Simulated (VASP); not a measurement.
Crystal: N.

```
CELL_PARAMETERS angstrom
-1.21852 1.21852 1.21852
1.21852 -1.21852 1.21852
1.21852 1.21852 -1.21852
ATOMIC_POSITIONS crystal
N 0.00000 0.00000 0.00000
```

Base run:

| Property | Result |
| --- | --- |
| Program | VASP 6.6.1 |
| Functional | PBEsol |
| Potentials or basis | VASP PAW PBE potentials, release 64 (N) |
| Cutoff | 520 eV |
| k mesh | 16 × 16 × 16 |
| Occupations | fermi-dirac, width 0.05 eV |
| Spin | no spin polarisation |

Its results: pressure -10.2 GPa.

Question: The run is repeated on the same cell with these changes: functional from PBEsol to PBE; cutoff from 520 eV to 600 eV; further incar settings from ALGO = Normal; EDIFF = 1e-08; NBANDS = 8 to ALGO = Normal; EDIFF = 1e-06; NBANDS = 8. What comes out?

Answer: Pressure -0.5 GPa.

Caveats: the PAW data sets were made with another functional, which shifts forces and pressure a little (some runs).

Run times: of two timed runs behind this, the shorter took 7.3 s of wall time and the longer 14 s, on one MPI rank of Intel Xeon 8259CL. Of these: PBE single point, 14 s. Launch command: `mpirun -np 1 vasp_std > vasp.out`. The hosts were shared with other jobs, which can slow a run.
